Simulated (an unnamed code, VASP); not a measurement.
**Y: VASP beside the unnamed code**

```xyz
3
Lattice="5.6852 0.0000 0.0000 -2.8426 4.9235 0.0000 0.0000 0.0000 3.5463" Properties=species:S:1:pos:R:3 pbc="T T T"
Y     0.0000    0.0000    0.0000
Y     0.0000    3.2823    1.7731
Y     2.8426    1.6412    1.7731
```

Alike in both runs: functional r2SCAN; k mesh 7 × 7 × 9; occupations fermi-dirac, width 0.1 eV; no spin polarisation.

The unnamed code relaxed the structure, and its values are those at the end. VASP's run is a single point on that final structure, the one shown.

|  | VASP | unnamed code |
| --- | --- | --- |
| version | VASP 6.6.1 | unnamed code |
| potentials or method | VASP PAW PBE potentials, release 64 (Y_sv) | plane waves (500 eV) with PAW, scalar-relativistic |
| plane-wave cutoff (eV) | 550 | 500 |
| valence electrons in the cell | 33 | 33 |

```tsv
	VASP	unnamed code	unnamed code less VASP
pressure (GPa)	0.1	0.0	-0.06
```

VASP's potentials were made for PBE, not for r2SCAN.

How long it took:

|  | VASP | unnamed code |
| --- | --- | --- |
| wall time | not given | 55 s |
| run on | 1 core | 1 thread |
| processor | virtual AMD Turin | Intel Xeon Platinum 8259CL (Skylake/Cascade Lake) |
| launch command | `mpirun -np 1 vasp_std > vasp.out` | `dft run input.yaml --threads 1 --pin off --max-ram 3584MiB --backend cpu --events-out ev --progress --plain --runs-dir out` |

Each time is that of a single run on a shared host, so it is rough. The unnamed code's time covers its whole relaxation, of 4 steps. The unnamed code was a development build.
